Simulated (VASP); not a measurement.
Input of a VASP 6.6.1 run:

INCAR

```
PREC = Accurate
ENCUT = 520
EDIFF = 1E-6
ISMEAR = -1
SIGMA = 0.02
LREAL = F
LASPH = T
NELM = 100
ALGO = Normal
ISIF = 2
LWAVE = F
LCHARG = F
GGA = PE
NBANDS = 26
```

The input KPOINTS:

```
Automatic mesh
0
Gamma
  6 6 4
```

File POSCAR:

```
InGaP2
1.0
    3.9422630979      0.0000000000      0.0000000000
    0.0000000000      4.0043302162      0.0000000000
    0.0000000000      0.0000000000      5.7125965219
Ga P In
1 2 1
Direct
    0.0000000000      0.0000000000      0.0009509727
    0.0000000000      0.5000000000      0.2272948026
    0.5000000000      0.0000000000      0.7703511209
    0.5000000000      0.5000000000      0.5014031038
```

Potentials or basis: VASP PAW PBE potentials, release 64 (Ga_d, P, In_d).

Command:

```sh
$ cat potpaw_PBE.64/Ga_d/POTCAR potpaw_PBE.64/P/POTCAR potpaw_PBE.64/In_d/POTCAR > POTCAR
$ mpirun -np 1 vasp_std > vasp.out
```

Q: Predict the band gap on the k mesh.

A: 0.94 eV, direct.

Q: Estimate the largest force.

A: 0.021 eV/Å.

Q: Estimate the pressure.

A: 3.2 GPa.

Forces in eV/Å, atoms in the order of the input:
```
Ga   0.000  0.000  0.008
P    0.000  0.000  0.008
P    0.000  0.000 -0.021
In   0.000  0.000  0.005
```

Caveat: the cell differs from its parent crystal (uniaxial x strain -1.6%); spin-orbit coupling is left out, which moves the levels of the heavy elements. A k mesh can miss the band edges.

Cost: the PBE single point behind this (4 atoms in its input) took 38 s of wall time on one MPI rank of AMD EPYC 9R45 (Zen 5). The host was shared, so the time is rough.
